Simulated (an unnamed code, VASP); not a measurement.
**Si: VASP beside the unnamed code**

File INCAR:

```
  PREC = Accurate
  ENCUT = 520
  EDIFF = 1E-6
  ISMEAR = -1
  SIGMA = 0.1
  LREAL = False
  LASPH = True
  NELM = 60
  ALGO = Normal
  ISIF = 2
  LWAVE = False
  LCHARG = True
  GGA = CA
  LELF = True
  LVHAR = True
  NBANDS = 8
```

File KPOINTS:

```
Automatic mesh
0
Gamma
  14 14 14
```

Contents of POSCAR:

```
Si
1.0
    2.4309891648      0.0000000000      0.0000000000
    0.0000000000      2.4309891648      0.0000000000
    0.0000000000      0.0000000000      2.4309891648
Si
1
Direct
    0.0000000000      0.0000000000      0.0000000000
```

Input for the unnamed code:

```yaml
crystal:
  lattice:
    - [2.4309891648, 0.0, 0.0]
    - [0.0, 2.4309891648, 0.0]
    - [0.0, 0.0, 2.4309891648]
  atoms:
    - { symbol: Si, position: [0.0, 0.0, 0.0] }
hamiltonian:
  xc: lda
  pseudopotentials:
    kind: paw
    paw:
      Si: "pseudopotentials/Si.paw"
basis:
  ecutwfc: 420
  fft_grid_basis: typed
kpoints:
  mp_grid: { grid: [14, 14, 14], shift: [0, 0, 0] }
magnetization:
  spin_polarized: false
scf:
  occupations: { method: fermi_dirac, width: 0.1 }
  lower_state_search: "off"
output:
  stress: true
  write_density: true
  write_potential: true
  elf: true
  volumetric_format: npy
```

Alike in both runs: task single point; functional LDA; k mesh 14 × 14 × 14; occupations fermi-dirac, width 0.1 eV; no spin polarisation.

|  | VASP | unnamed code |
| --- | --- | --- |
| version | VASP 6.6.1 | unnamed code |
| potentials or method | VASP PAW LDA potentials, release 64 (Si), cutoff 520 eV | plane waves (420 eV) with PAW, scalar-relativistic |
| valence electrons in the cell | 4 | 4 |

VASP gave:

* pressure (GPa): 11.7

Task: What did the unnamed code give for the same quantities?

Result: Pressure (GPa): 11.6.

LDA's correlation is that of Perdew and Zunger in VASP and of Perdew and Wang (1992) in the unnamed code.
